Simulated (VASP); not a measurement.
Crystal: Zn.

```
Zn
1.0
     2.06607    1.19285    0.99491
    -2.06607    1.19285    0.99491
     0.00000   -2.38570    0.99491
Zn
1
Cartesian
  0.0000 0.0000 1.4924
```

- Program: VASP 6.6.1
- Task: relaxation of cell and atoms
- Functional: PBEsol
- Potentials or basis: VASP PAW PBE potentials, release 64 (Zn)
- Cutoff: 600 eV
- k mesh: 24 × 24 × 24
- Occupations: gaussian, width 0.1 eV
- Spin: no spin polarisation

At the start: pressure 0.0 GPa; volume 14.71 Å³/atom.

How do energy, volume and symmetry change on relaxing?

Over 19 steps the energy falls by 9.2 meV/atom and the volume is 14.50 Å³/atom (-1.5 %); space group R-3m (No. 166, to 0.1 Å) before and after.

Step by step:
| step | energy change (eV) | largest force (eV/Å) | pressure (GPa) | volume (Å³) |
| --- | --- | --- | --- | --- |
| 1 | 0.0000 | 0.0000 | 0.03 | 14.71 |
| 2 | -0.0050 | 0.0000 | -0.55 | 14.72 |
| 3 | -0.0084 | 0.0000 | -1.43 | 14.71 |
| 4 | -0.0090 | 0.0000 | 0.66 | 14.35 |
| 5 | -0.0092 | 0.0000 | 0.16 | 14.50 |
| 6 | -0.0092 | 0.0000 | -0.04 | 14.52 |
| 7 | -0.0092 | 0.0000 | -0.16 | 14.51 |
| 8 | -0.0092 | 0.0000 | -0.12 | 14.51 |
| 9 | -0.0092 | 0.0000 | -0.11 | 14.50 |
| 10 | -0.0092 | 0.0000 | -0.17 | 14.50 |
| 11 | -0.0092 | 0.0000 | 0.06 | 14.50 |
| 12 | -0.0092 | 0.0000 | -0.01 | 14.50 |
| 13 | -0.0092 | 0.0000 | -0.04 | 14.50 |
| 14 | -0.0092 | 0.0000 | -0.02 | 14.50 |
| 15 | -0.0092 | 0.0000 | -0.02 | 14.50 |
| 16 | -0.0092 | 0.0000 | 0.01 | 14.50 |
| 17 | -0.0092 | 0.0000 | 0.01 | 14.50 |
| 18 | -0.0092 | 0.0000 | 0.04 | 14.50 |
| 19 | -0.0092 | 0.0000 | -0.01 | 14.50 |

Final structure:
```
CELL_PARAMETERS angstrom
2.09960 1.21221 0.94926
-2.09960 1.21221 0.94926
0.00000 -2.42441 0.94926
ATOMIC_POSITIONS crystal
Zn 0.50000 0.50000 0.50000
```

Caveat: the PAW data sets were made with another functional, which shifts forces and pressure a little.

Run time: the PBEsol cell relaxation behind this took 11 min (wall time) on one MPI rank of AMD EPYC 9R45 (Zen 5). The command was `mpirun -np 1 vasp_std > vasp.out`. The host was shared with other jobs, which can slow a run.
